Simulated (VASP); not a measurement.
Runs of VASP 6.6.1 on Fe. It takes space group Fm-3m (No. 225, cubic). The conventional cell has a = 3.405 Å, b = 3.405 Å, c = 3.405 Å, α = 90.00°, β = 90.00°, γ = 90.00°. Fe (site symmetry m-3m) has 12 Fe at 2.41 Å within 3.2 Å. This isn't the form of Fe at room conditions, which is bcc.

```tsv
task	cell	k mesh	cutoff (eV)	gap on the mesh (eV)	pressure (GPa)	relaxed volume (Å³/atom)
single point	as given	28 × 28 × 28	520	none	-0.4	-
single point	as given	8 × 8 × 8	520	none	(a)	-
relaxation of cell and atoms	relaxed	8 × 8 × 8	600	none	0.1	9.84
relaxation of cell and atoms	relaxed	28 × 28 × 28	600	none	0.0	9.85
```

Alike in all rows: level PBEsol; potentials or basis VASP PAW PBE potentials, release 64 (Fe); no spin polarisation; smearing gaussian 0.1 eV.

**Question.** Estimate the missing entries.

**Answer.** (a) -0.8.

Caveats: some runs use coarse meshes; the PAW data sets were made with another functional, which shifts forces and pressure a little; the run has no spin polarisation.

A gap of «none» marks levels without a gap at the run's occupations.

Wall time of the runs: PBEsol single point (2 runs), 12 s to 2.8 min each; PBEsol cell relaxation (2 runs), 18 s to 3.2 min each. They ran on one MPI rank of AMD EPYC 7R13. Launch command: `mpirun -np 1 vasp_std > vasp.out`. The times give a sense of scale, and aren't a controlled comparison. The hosts were shared with other jobs.
